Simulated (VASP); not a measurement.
Runs of VASP 6.6.1 on Pd. The structure is that of space group P6/mmm (No. 191), or close to it. The cells are those of the table. This isn't the form of Pd at room conditions, which is fcc.

| cell | k mesh | gap on the mesh (eV) | pressure (GPa) |
| --- | --- | --- | --- |
| a = 4.281, b = 4.281, c = 2.541 Å, angles 90.0, 90.0, 120.0°, 3 atoms | 9 × 9 × 13 | none | 33.1 |
| a = 4.584, b = 4.584, c = 2.720 Å, angles 90.0, 90.0, 120.0°, 3 atoms | 9 × 9 × 13 | none | -10.4 |
| a = 4.407, b = 4.407, c = 2.615 Å, angles 90.0, 90.0, 120.0°, 3 atoms | 9 × 9 × 13 | none | (a) |
| a = 4.526, b = 4.526, c = 2.686 Å, angles 90.0, 90.0, 120.0°, 3 atoms | 9 × 9 × 13 | none | -5.6 |
| a = 4.468, b = 4.468, c = 2.651 Å, angles 90.0, 90.0, 120.0°, 3 atoms | 8 × 8 × 12 | none | (b) |

Alike in all rows: task single point; level r2SCAN; potentials or basis VASP PAW PBE potentials, release 64 (Pd); no spin polarisation; cutoff (eV) 520; smearing fermi-dirac 0.1 eV.

Question: Fill in the values left out.

Answer: (a) 8.9; (b) 0.5.

Caveats: the PAW data sets were made with another functional, which shifts forces and pressure a little; the cell stands under pressure (at least some runs); the cell stands under tension (at least some runs).

A k mesh can miss the band edges, and the runs leave out spin-orbit coupling on Pd.

A gap of «none» marks levels without a gap at the run's occupations.

Run times: 5 timed runs behind this (r2SCAN single point; inputs of 3 atoms) took 97 s to 2.6 min of wall time each (median 2.5 min), on one MPI rank of Intel Xeon Platinum 8488C (Sapphire Rapids). Launch command: `mpirun -np 1 vasp_std > vasp.out`. The hosts were shared, so the times are rough.
